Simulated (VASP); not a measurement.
# Rh in VASP: single point with PBE

Aim: the single point of Rh with PBE.

Everything below comes from runs of VASP 6.6.1. Logs are shortened: lines on timing, memory, paths and dates and some standing lists are left out, and cuts for length are marked.

## Step 1: The cell of the first run

The cell holds a slab with vacuum, 3 atoms: a = 2.720 Å, b = 2.720 Å, c = 33.184 Å, α = 90.00°, β = 90.00°, γ = 120.00°.

## Step 2: Single point, PBE

Input file INCAR:

```
SYSTEM = Rh
ALGO = Normal
DIPOL = 0.5 0.5 0.625
EDIFF = 1E-6
ENCUT = 400
GGA = PE
GGA_COMPAT = .False.
IDIPOL = 3
ISIF = 2
ISMEAR = 1
LASPH = .True.
LCHARG = .True.
LDIPOL = .True.
LELF = .True.
LREAL = .False.
LVACPOTAV = .True.
LVHAR = .True.
LWAVE = .False.
NBANDS = 30
NELM = 120
NELMDL = -8
PREC = Accurate
SIGMA = 0.1
```

Input file KPOINTS:

```
k-points
0
Gamma
  15 15 1
  0 0 0
```

Input file POSCAR:

```
Rh
1.0
    2.7197522748      0.0000000000      0.0000000000
   -1.3598761374      2.3553745620      0.0000000000
    0.0000000000      0.0000000000     33.1844205129
Rh
3
Direct
    0.3333333333      0.6666666667      0.5585839326
    0.0000000000      1.0000000000      0.6257529117
    0.6666666667      0.3333333333      0.6908647577
```

Potentials or basis: VASP PAW PBE potentials, release 64 (Rh_pv).

The run is started by

```sh
$ cat potpaw_PBE.64/Rh_pv/POTCAR > POTCAR
$ mpirun -np 1 vasp_std > vasp.out
```

OUTCAR:

```text
SYSTEM = Rh
   EDIFF = 1E-6
   ENCUT = 400
   GGA = PE
   ISIF = 2
   ISMEAR = 1
   LASPH = .True.
   LREAL = .False.
   NELM = 120
   NELMDL = -8
   PREC = Accurate

 ion  position               nearest neighbor table
   1  0.333  0.667  0.559-   2 2.73   2 2.73   2 2.73
   2  0.000  0.000  0.626-   3 2.67   3 2.67   3 2.67   1 2.73   1 2.73   1 2.73
   3  0.667  0.333  0.691-   2 2.67   2 2.67   2 2.67

  LATTYP: Found a hexagonal cell.
 ALAT       =     2.7197522748
 C/A-ratio  =    12.2012658360

  Lattice vectors:

 A1 = (   2.7197522748,   0.0000000000,   0.0000000000)
 A2 = (  -1.3598761374,   2.3553745620,   0.0000000000)
 A3 = (   0.0000000000,   0.0000000000,  33.1844205129)

Analysis of symmetry for initial positions (statically):
=====================================================================
 Subroutine PRICEL returns:
 Original cell was already a primitive cell.

 Routine SETGRP: Setting up the symmetry group for a
 hexagonal supercell.

 Subroutine GETGRP returns: Found  6 space group operations
 (whereof  6 operations were pure point group operations)
 out of a pool of 24 trial point group operations.

The static configuration has the point symmetry C_3v.

Analysis of symmetry for dynamics (positions and initial velocities):
=====================================================================
 Subroutine PRICEL returns:
 Original cell was already a primitive cell.

 Routine SETGRP: Setting up the symmetry group for a
 hexagonal supercell.

 Subroutine GETGRP returns: Found  6 space group operations
 (whereof  6 operations were pure point group operations)
 out of a pool of 24 trial point group operations.

The dynamic configuration has the point symmetry C_3v.

 Subroutine INISYM returns: Found  6 space group operations
 (whereof  6 operations are pure point group operations),
 and found     1 'primitive' translations

----------------------------------------------------------------------------------------

                                     Primitive cell

  volume of cell :     212.5806

  direct lattice vectors                    reciprocal lattice vectors
     2.719752275  0.000000000  0.000000000     0.367680545  0.212280462  0.000000000
    -1.359876137  2.355374562  0.000000000     0.000000000  0.424560924  0.000000000
     0.000000000  0.000000000 33.184420513     0.000000000  0.000000000  0.030134623

  length of vectors
[... 88 lines left out ...]
   IBRION =     -1    ionic relax: 0-MD 1-quasi-New 2-CG
   NFREE  =      0    steps in history (QN), initial steepest desc. (CG)
   ISIF   =      2    stress and relaxation
   ISYM   =      2    0-nonsym 1-usesym 2-fastsym
   POTIM  = 0.5000    time-step for ionic-motion
   TEBEG  =    0.0;   TEEND  =   0.0 temperature during run
   PSTRESS=    0.0 pullay stress
   NELECT =      45.0000    total number of electrons
   NUPDOWN=      -1.0000    fix difference up-down
   EMIN   =  10.00;   EMAX   =-10.00  energy-range for DOS
   EFERMI =   0.00;   METHOD = LEGACY
   ISMEAR =     1;   SIGMA  =   0.10  broadening in eV -4-tet -1-fermi 0-gaus
   EFERMI_NEDOS =   21; number of points for ismear=-14 and -15
   IALGO  =     38    algorithm
   IMIX   =      4    mixing-type and parameters
     AMIX     =   0.40;   BMIX     =  1.00
     AMIX_MAG =   1.60;   BMIX_MAG =  1.00
  volume/ion in A,a.u.               =      70.86       478.19
  Fermi-wavevector in a.u.,A,eV,Ry     =   0.975673  1.843755 12.951912  0.951939
  Thomas-Fermi vector in A             =   2.106232
   LORBIT       =      0    0 simple, 1 ext, 2 COOP (PROOUT), +10 PAW based schemes
   GGA     = PE    functional components
   LHFCALC =     F    Hartree Fock is set to
   AEXX    =    0.0000 exact exchange contribution
   IVDW    =     0    specifies the selected vdW correction
   LEPSILON=     F    determine dielectric tensor
   LRPA    =     F    only Hartree local field effects (RPA)
 non-spin polarized calculation
 Methfessel and Paxton  Order N= 1 SIGMA  =   0.10
  energy-cutoff  :      400.00
  volume of cell :      212.58
 maximum number of plane-waves:      3955
 NGX is ok and might be reduce to    18

 dipolmoment           0.000000      0.000000      0.000277 electrons x Angstroem

 number of electron      44.9999972 magnetization

 dipolmoment           0.000000      0.000000     -0.000118 electrons x Angstroem

 Free energy of the ion-electron system (eV)
  ---------------------------------------------------
  ext. energy  EPLUGINS =         0.00000000
  ---------------------------------------------------
  free energy    TOTEN  =       -20.12934471 eV

  energy without entropy =      -20.13316152  energy(sigma->0) =      -20.13061698

 E-fermi :  -1.7722     XC(G=0):  -3.3704

 val. band max:       -1.7754732200   @ k =   0.4000   0.2000   0.0000
 cond. band min:      -1.7604325087   @ k =   0.2000   0.0667   0.0000
 fundamental gap:      0.0150407113
 Fermi energy:        -1.7722230875

 k-point     1 :       0.0000    0.0000    0.0000
  band No.  band energies     occupation
      1     -48.6590      2.00000
      2     -48.2753      2.00000
      3     -48.2753      2.00000
      4     -47.9760      2.00000
      5     -47.8557      2.00000
      6     -47.8370      2.00000
[... 781 lines left out ...]
     29       6.4848      0.00000
     30       7.8859      0.00000

 [... further k-points ...]

------------------------ aborting loop because EDIFF is reached ----------------------------------------

  FORCE on cell =-STRESS in cart. coord.  units (eV):
  Direction    XX          YY          ZZ          XY          YZ          ZX
  --------------------------------------------------------------------------------------
  -------------------------------------------------------------------------------------
  Total       -3.2976259     -3.2976259     -2.2157256      0.0000000      0.0000000      0.0000000
  in kB      -24.8535486    -24.8535486    -16.6994819      0.0000000      0.0000000      0.0000000
  external PRESSURE =     -22.1355264 kB  Pullay stress =       0.0000000 kB

 VOLUME and BASIS-vectors are now :
 -----------------------------------------------------------------------------
  energy-cutoff  :      400.00
  volume of cell :      212.58
      direct lattice vectors                 reciprocal lattice vectors
     2.719752275  0.000000000  0.000000000     0.367680545  0.212280462  0.000000000
    -1.359876137  2.355374562  0.000000000     0.000000000  0.424560924  0.000000000
     0.000000000  0.000000000 33.184420513     0.000000000  0.000000000  0.030134623

 POSITION                                       TOTAL-FORCE (eV/Angst)
 -----------------------------------------------------------------------------------
     -0.00000      1.57025     18.53628         0.000000     -0.000000      0.627675
      0.00000      0.00000     20.76525        -0.000000      0.000000     -0.423079
      1.35988      0.78512     22.92595        -0.000000      0.000000     -0.204595
 -----------------------------------------------------------------------------------
    total drift:                               -0.000000     -0.000000     -0.002440

  FREE ENERGIE OF THE ION-ELECTRON SYSTEM (eV)
  ---------------------------------------------------
  free  energy   TOTEN  =       -20.1293447094 eV

  energy  without entropy=      -20.1331615166  energy(sigma->0) =      -20.13061698

 vacuum level on the upper side and lower side of the slab         3.303         3.306
```

stdout:

```text
POSCAR found type information on POSCAR Rh
 POSCAR found :  1 types and       3 ions
 scaLAPACK will be used
 LDA part: xc-table for (Slater+PW92), standard interpolation
 POSCAR, INCAR and KPOINTS ok, starting setup
 FFT: planning ... GRIDC
 FFT: planning ... GRID_SOFT
 FFT: planning ... GRID
 WAVECAR not read
 entering main loop
 -----------------------------------------------------------------------------
|                                                                             |
|           W    W    AA    RRRRR   N    N  II  N    N   GGGG   !!!           |
|           W    W   A  A   R    R  NN   N  II  NN   N  G    G  !!!           |
|           W    W  A    A  R    R  N N  N  II  N N  N  G       !!!           |
|           W WW W  AAAAAA  RRRRR   N  N N  II  N  N N  G  GGG   !            |
|           WW  WW  A    A  R   R   N   NN  II  N   NN  G    G                |
|           W    W  A    A  R    R  N    N  II  N    N   GGGG   !!!           |
|                                                                             |
|     Did not find any points to average over, which means that no vacuum     |
|     field-free region was found. Please increase the size of  your cell     |
|     in the dimension of the dipole correction to obtain accurate            |
|     workfunction values.                                                    |
|                                                                             |
 -----------------------------------------------------------------------------
```

Wall time 5 min (1 thread of Intel Xeon 8481C, shared host); peak memory 0.29 GiB.

What came out:

```
Free energy            : -20.1293 eV
Largest force          : 0.628 eV/Å
Band gap on the k mesh : zero (an odd number of electrons rules out a gap without spin polarisation)
```

Forces on the atoms (eV/Å):
```
Rh   0.000  0.000  0.628
Rh   0.000  0.000 -0.423
Rh   0.000  0.000 -0.205
```
